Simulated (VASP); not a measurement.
Write the native input for VASP 6.6.1 that does the following.

```yaml
Task: single point
Functional: PBE
Potentials_or_basis: VASP PAW PBE potentials, release 64 (Pt)
Cutoff: 520 eV
k_mesh: 14 × 10 × 14
Occupations: fermi-dirac, width 0.1 eV
Spin: no spin polarisation
Dipole_correction: no
Further_INCAR_settings: ALGO = Normal; EDIFF = 1e-06; NBANDS = 17
```

The structure of Pt lies in POSCAR:

```
Pt
1.0
   -1.9859426440      1.9859426440      0.0000000000
    0.0000000000      0.0000000000      3.9718852880
    1.9859426440      1.9859426440      0.0000000000
Pt
2
Direct
    0.0000000000      0.0000000000      0.0000000000
    0.5000000000      0.5000000000      0.5000000000
```

These files were run (other wordings do the same):

INCAR

```
SYSTEM = Pt
PREC = Accurate
ENCUT = 520
EDIFF = 1E-6
ISMEAR = -1
SIGMA = 0.1
LREAL = .FALSE.
LASPH = .TRUE.
NELM = 60
ALGO = Normal
ISIF = 2
LWAVE = .FALSE.
LCHARG = .FALSE.
GGA = PE
NBANDS = 17
```

KPOINTS

```
regular mesh
0
G
  14 10 14
  0 0 0
```

Potentials or basis: VASP PAW PBE potentials, release 64 (Pt).

The run is started by

```console
$ cat potpaw_PBE.64/Pt/POTCAR > POTCAR
$ mpirun -np 1 vasp_std > vasp.out
```

It gave:

```yaml
Pressure: -0.5 GPa
Band_gap_on_the_k_mesh: zero (bands 10 and 11 overlap by 1.50 eV)
```

Caveat: spin-orbit coupling is left out, which moves the levels of the heavy elements.

It took 52 s on 1 thread of Intel Xeon 8481C (shared host), peak memory 0.22 GiB.
